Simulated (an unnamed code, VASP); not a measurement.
## Two plane-wave programs on Sn2PdSe5

The input INCAR:

```
PREC = Accurate
ENCUT = 500
EDIFF = 1E-7
ISMEAR = 0
SIGMA = 0.15
LREAL = F
LASPH = T
NELM = 120
ALGO = Normal
ISIF = 3
LWAVE = F
LCHARG = F
GGA = PE
IBRION = 2
NSW = 36
EDIFFG = -0.08
GGA_COMPAT = F
NELMIN = 4
```

KPOINTS

```
Automatic mesh
0
Gamma
  2 2 2
```

File POSCAR:

```
Sn2PdSe5
1.0
    0.0000000000      4.9871427000      4.9871427000
    4.9871427000      0.0000000000      4.9871427000
    4.9871427000      4.9871427000      0.0000000000
Sn Pd Se
2 1 5
Direct
    0.0000000000      0.0000000000      0.0000000000
    0.5000000000      0.5000000000      0.5000000000
    0.7500000000      0.7500000000      0.7500000000
    0.6311689800      0.6311689800      0.6311689800
    0.6311689800      0.6311689800      0.1064930600
    0.6311689800      0.1064930600      0.6311689800
    0.1064930600      0.6311689800      0.6311689800
    0.2500000000      0.2500000000      0.2500000000
```

Input for the unnamed code:

```yaml
crystal:
  lattice:
    - [0.0, 4.9871427, 4.9871427]
    - [4.9871427, 0.0, 4.9871427]
    - [4.9871427, 4.9871427, 0.0]
  atoms:
    - { symbol: Sn, position: [0.0, 0.0, 0.0] }
    - { symbol: Sn, position: [0.5, 0.5, 0.5] }
    - { symbol: Pd, position: [0.75, 0.75, 0.75] }
    - { symbol: Se, position: [0.63116898, 0.63116898, 0.63116898] }
    - { symbol: Se, position: [0.63116898, 0.63116898, 0.10649306] }
    - { symbol: Se, position: [0.63116898, 0.10649306, 0.63116898] }
    - { symbol: Se, position: [0.10649306, 0.63116898, 0.63116898] }
    - { symbol: Se, position: [0.25, 0.25, 0.25] }
basis:
  ecutwfc: 420
kpoints:
  mp_grid: { grid: [2, 2, 2] }
hamiltonian:
  xc: pbe
scf:
  occupations: { method: gaussian, width: 0.15 }
  lower_state_search: "off"
output:
  forces: true
  stress: true
  eigenvalues: true
relax:
  adjacent_minimum: "off"
  f_tol: 0.08
  max_steps: 16
  cell: { stress_tol: 0.8 }
```

Alike in both runs: task relaxation of cell and atoms; functional PBE; k mesh 2 × 2 × 2; occupations gaussian, width 0.15 eV; no spin polarisation.

|  | VASP | unnamed code |
| --- | --- | --- |
| version | VASP 6.6.1 | unnamed code |
| potentials or method | VASP PAW PBE potentials, release 64 (Sn_d, Pd, Se), cutoff 500 eV | scalar-relativistic, plane waves, PAW |
| valence electrons in the cell | 68 | 126 |

```csv
,VASP,unnamed code,unnamed code less VASP
"gap on the k mesh at the Fermi level, each at its own relaxed structure (eV)",0.06,0.06,+0.002
relaxed volume (Å³/atom),45.32,45.05,-0.264
relaxed cell length with the largest relative difference (Å),8.004,7.988,-0.0156
```

VASP's potentials hold 68 valence electrons a cell and the unnamed code's 126, so a difference there can come from the potentials and not from the codes.

The k mesh is coarse, so the values compare programs but aren't converged. Noted on VASP's run: the volume moved by over 15 %.

Cost of the runs:

- unnamed code: 31 s of wall time on 1 thread of an Arm Neoverse V2, started by `dft run input.yaml --threads 1 --pin off --max-ram 2560MiB --backend cpu --events-out ev --progress --plain --runs-dir out`.

Each time is that of a single run on a host shared with other jobs, which can slow it. The unnamed code's time covers its whole relaxation, of 6 steps. The unnamed code was a development build.
